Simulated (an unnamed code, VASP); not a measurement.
## WS2: VASP beside the unnamed code

```
W S
1.0
     2.98876    0.00000    0.00000
    -1.49438    2.58834    0.00000
     0.00000    0.00000   22.39242
W S
2 4
Direct
  0.33333 0.66667 0.63457
  0.66667 0.33333 0.36543
  0.33333 0.66667 0.29897
  0.66667 0.33333 0.56805
  0.33333 0.66667 0.43195
  0.66667 0.33333 0.70103
```

Change from the starting cell: equal engineering shear yz, xz and xy +0.0000, equal normal strain along x, y and z -0.0500.

Alike in both runs: task single point; functional PBEsol; k mesh 12 × 12 × 2; occupations gaussian, width 0.05 eV; no spin polarisation.

|  | VASP | unnamed code |
| --- | --- | --- |
| version | VASP 6.6.1 | unnamed code |
| potentials or method | VASP PAW PBE potentials, release 64 (W_sv, S) | scalar-relativistic, plane waves, PAW |
| plane-wave cutoff (eV) | 500 | 420 |
| valence electrons in the cell | 52 | 52 |

The unnamed code gave:

```
gap on the k mesh at the Fermi level (eV) : 1.56
least direct gap on the mesh (eV)         : 2.30
rms of the force components (eV/Å)        : 1.659
```

**Question.** Estimate VASP's values.

**Answer.** gap on the k mesh at the Fermi level (eV): 1.58; least direct gap on the mesh (eV): 2.30; rms of the force components (eV/Å): 1.669.

VASP's potentials were made for PBE, not for PBEsol, and the unnamed code warns of the same on its side. Atom by atom the forces differ by 0.010 eV/Å (rms over components).

Spin-orbit coupling is off throughout.

Time and hardware:

|  | VASP | unnamed code |
| --- | --- | --- |
| wall time | not given | 18 s |
| run on | 1 core | 2 threads |
| processor | virtual AMD Turin | Arm Neoverse N1 |
| launch command | `mpirun -np 1 vasp_std > vasp.out` | `dft run input.yaml --threads 2 --pin off --max-ram 4096MiB --backend cpu --events-out ev --progress --plain --runs-dir out` |

Each run was timed once on a host shared with other jobs, which can slow it. A time includes anything else that the run computed. The unnamed code was a development build.
